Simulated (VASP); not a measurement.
# AlGa2N2 (I4/mmm) in VASP: a series of runs, part 2 of 2

VASP 6.6.1. Earlier steps stand in the parts before.

**3. Single point, PBE, collinear spin, ferromagnetic start**

INCAR reads:

```
ALGO = Normal ; EDIFF = 1E-6
ENCUT = 520 ; GGA = PE
ISIF = 2 ; ISMEAR = 0
ISPIN = 2 ; LASPH = True
LCHARG = True ; LELF = True
LORBIT = 11 ; LREAL = False
LVHAR = True ; LWAVE = False
MAGMOM = 0 0 0 1 1 ; NBANDS = 32
NELM = 150 ; PREC = Accurate
SIGMA = 0.1
```

KPOINTS reads:

```
k-points
0
Gamma
  6 6 6
```

POSCAR reads:

```
AlGa2N2
1.0
   -1.9128911300      1.9128911300      4.6997968400
    1.9128911300     -1.9128911300      4.6997968400
    1.9128911300      1.9128911300     -4.6997968400
Al Ga N
1 2 2
Direct
    0.0000000000      0.0000000000      0.0000000000
    0.7500000000      0.2500000000      0.5000000000
    0.2500000000      0.7500000000      0.5000000000
    0.3880000100      0.3880000100      0.0000000000
    0.6119999900      0.6119999900      0.0000000000
```

Potentials or basis: VASP PAW PBE potentials, release 64 (Al, Ga_d, N).

Command:

```bash
$ cat potpaw_PBE.64/Al/POTCAR potpaw_PBE.64/Ga_d/POTCAR potpaw_PBE.64/N/POTCAR > POTCAR
$ mpirun -np 1 vasp_std > vasp.out
```

OUTCAR:

```text
EDIFF = 1E-6
   ENCUT = 520
   GGA = PE
   ISIF = 2
   ISMEAR = 0
   ISPIN = 2
   LASPH = True
   LORBIT = 11
   LREAL = False
   NELM = 150
   PREC = Accurate

 ion  position               nearest neighbor table
   1  0.000  0.000  0.000-   2 3.03   3 3.03   2 3.03   3 3.03   2 3.03   3 3.03   2 3.03   3 3.03

   2  0.750  0.250  0.500-   4 2.31   5 2.31   4 2.31   5 2.31   3 2.71   3 2.71   3 2.71   3 2.71
                             1 3.03   1 3.03   1 3.03   1 3.03
   3  0.250  0.750  0.500-   4 2.31   5 2.31   4 2.31   5 2.31   2 2.71   2 2.71   2 2.71   2 2.71
                             1 3.03   1 3.03   1 3.03   1 3.03
   4  0.388  0.388  0.000-   2 2.31   3 2.31   3 2.31   2 2.31
   5  0.612  0.612  0.000-   3 2.31   2 2.31   2 2.31   3 2.31

  LATTYP: Found a body centered tetragonal cell.
 ALAT       =     3.8257822600
 C/A-ratio  =     2.4569076443

  Lattice vectors:

 A1 = (  -1.9128911300,   1.9128911300,   4.6997968400)
[... 1852 lines left out ...]
  --------------------------------------------------------------------------------------
  -------------------------------------------------------------------------------------
  Total       -1.1737777     -1.1737777     -0.4883389      0.0000000      0.0000000     -0.0000000
  in kB      -27.3386372    -27.3386372    -11.3739774      0.0000000      0.0000000     -0.0000000
  external PRESSURE =     -22.0170839 kB  Pullay stress =       0.0000000 kB

 VOLUME and BASIS-vectors are now :
 -----------------------------------------------------------------------------
  energy-cutoff  :      520.00
  volume of cell :       68.79
      direct lattice vectors                 reciprocal lattice vectors
    -1.912891130  1.912891130  4.699796840     0.000000000  0.261384452  0.106387577
     1.912891130 -1.912891130  4.699796840     0.261384452  0.000000000  0.106387577
     1.912891130  1.912891130 -4.699796840     0.261384452  0.261384452  0.000000000

 POSITION                                       TOTAL-FORCE (eV/Angst)
 -----------------------------------------------------------------------------------
      0.00000      0.00000      0.00000        -0.000000     -0.000000      0.000000
      0.00000      1.91289      2.34990        -0.000000     -0.000000     -0.000000
      1.91289      0.00000      2.34990        -0.000000     -0.000000      0.000000
      0.00000      0.00000      3.64704        -0.000000     -0.000000     -1.991892
      0.00000      0.00000      5.75255         0.000000      0.000000      1.991892
 -----------------------------------------------------------------------------------
    total drift:                               -0.000000     -0.000000     -0.000000

  FREE ENERGIE OF THE ION-ELECTRON SYSTEM (eV)
  ---------------------------------------------------
  free  energy   TOTEN  =       -21.0929329418 eV

  energy  without entropy=      -21.0827154438  energy(sigma->0) =      -21.08782419

 total charge

# of ion       s       p       d       tot
------------------------------------------
    1        0.569   0.164   0.000   0.733
    2        0.883   0.625  10.036  11.543
    3        0.883   0.625  10.036  11.543
    4        1.373   2.082   0.000   3.455
    5        1.373   2.082   0.000   3.455
--------------------------------------------------
tot          5.081   5.578  20.072  30.731

 magnetization (x)

# of ion       s       p       d       tot
------------------------------------------
    1        0.000   0.000   0.000   0.000
    2        0.000   0.000   0.000   0.000
    3        0.000   0.000   0.000   0.000
    4        0.000   0.000   0.000   0.000
    5        0.000   0.000   0.000   0.000
--------------------------------------------------
tot          0.000   0.000   0.000   0.000
```

stdout:

```text
POSCAR found type information on POSCAR AlGaN
 POSCAR found :  3 types and       5 ions
 scaLAPACK will be used
 LDA part: xc-table for (Slater+PW92), standard interpolation
 POSCAR, INCAR and KPOINTS ok, starting setup
 FFT: planning ... GRIDC
 FFT: planning ... GRID_SOFT
 FFT: planning ... GRID
 WAVECAR not read
 entering main loop
```

Wall time 1.7 min (1 thread of Intel Xeon 6975P-C (Granite Rapids), shared host); peak memory 0.34 GiB.

What came out:

| Quantity | Value |
| --- | --- |
| Free energy | -21.0929 eV |
| Pressure | -2.2 GPa |
| Largest force | 1.992 eV/Å |
| Net moment | 0.00 μB per cell |
| Valence electrons inside the program's atomic spheres | Al 0.73; Ga 11.54; N 3.46 |

Forces on the atoms (eV/Å):
```
Al   0.000  0.000  0.000
Ga   0.000  0.000  0.000
Ga   0.000  0.000  0.000
N    0.000  0.000 -1.992
N    0.000  0.000  1.992
```

Caveat: forces of over 1 eV/Å act on the atoms, so gaps and moduli don't describe the material at rest.

**4. Single point, PBE**

This run uses another cell than the first one, of 15.93 Å³/atom.

INCAR reads:

```
SYSTEM = AlGa2N2
PREC = Accurate
ENCUT = 520
EDIFF = 1E-7
ISMEAR = 0
SIGMA = 0.1
LREAL = .False.
LASPH = .True.
NELM = 80
ALGO = Normal
ISIF = 2
LWAVE = .False.
LCHARG = .False.
GGA = PE
NBANDS = 28
```

KPOINTS reads:

```
Automatic mesh
0
Gamma
  12 12 12
  0 0 0
```

POSCAR reads:

```
AlGa2N2
1.0
   -2.0703456110      2.0703456110      4.6446289561
    2.0703456110     -2.0703456110      4.6446289561
    2.0703456110      2.0703456110     -4.6446289561
Al Ga N
1 2 2
Direct
    0.0000000000      0.0000000000      0.0000000000
    0.7500000000      0.2500000000      0.5000000000
    0.2500000000      0.7500000000      0.5000000000
    0.1979533002      0.1979533002      0.0000000000
    0.8020466998      0.8020466998      0.0000000000
```

Command:

```bash
$ cat potpaw_PBE.64/Al/POTCAR potpaw_PBE.64/Ga_d/POTCAR potpaw_PBE.64/N/POTCAR > POTCAR
$ mpirun -np 1 vasp_std > vasp.out
```

It took 5.1 min on 1 thread of Intel Xeon 6975P-C (Granite Rapids), shared host; peak memory 0.47 GiB.

Results (log left out):

| Property | Result |
| --- | --- |
| Free energy | -24.5582 eV |
| Pressure | 0.2 GPa |
| Largest force | 0.026 eV/Å |
| Band gap on the k mesh | zero (an odd number of electrons rules out a gap without spin polarisation) |

Forces in eV/Å, atoms in the order of the input:
```
Al   0.000  0.000  0.000
Ga   0.000  0.000  0.000
Ga   0.000  0.000  0.000
N    0.000  0.000 -0.026
N    0.000  0.000  0.026
```

Stress tensor (GPa, compression positive):
```
0.36 0.00 0.00
0.00 0.36 0.00
0.00 0.00 0.00
```

Levels at points of the mesh, in eV from the Fermi level:
```csv
k point,band 16,band 17,band 18,band 19,band 20,band 21,band 22,band 23,band 24,band 25
"(0.00, 0.00, 0.00)",-5.06,-3.89,-3.89,-3.67,-2.19,1.74,2.55,2.73,3.08,3.08
"(0.50, 0.00, 0.00)",-5.33,-5.19,-4.10,-0.80,-0.57,1.43,2.56,3.67,4.04,5.39
"(0.50, 0.50, 0.00)",-4.76,-4.35,-3.46,0.41,0.94,1.15,3.20,3.30,4.11,4.13
"(0.50, 0.50, 0.50)",-5.18,-3.68,-3.68,-2.66,-0.93,-0.17,3.84,3.91,3.91,4.32
```

**5. Summary**

```tsv
spin	cell	k mesh	gap on the mesh (eV)	pressure (GPa)	largest force (eV/Å)
off	a = 5.423 Å, angles 138.7, 138.7, 59.9°, 5 atoms, atomic positions A	6 × 6 × 6	none	-2.2	1.99
collinear, ferromagnetic start	a = 5.423 Å, angles 138.7, 138.7, 59.9°, 5 atoms, atomic positions A	6 × 6 × 6	none	-2.2	1.99
off	a = 5.490 Å, angles 135.7, 135.7, 64.5°, 5 atoms, atomic positions B	12 × 12 × 12	none	0.2	0.03
```

Alike in all rows: task single point; level PBE; potentials or basis VASP PAW PBE potentials, release 64 (Al, Ga_d, N); cutoff (eV) 520; smearing gaussian 0.1 eV.

Caveats: forces of over 1 eV/Å act on the atoms, so gaps and moduli don't describe the material at rest (at least some runs).

Total energies depend on the potentials used, so only differences within one code and one set of settings carry meaning.
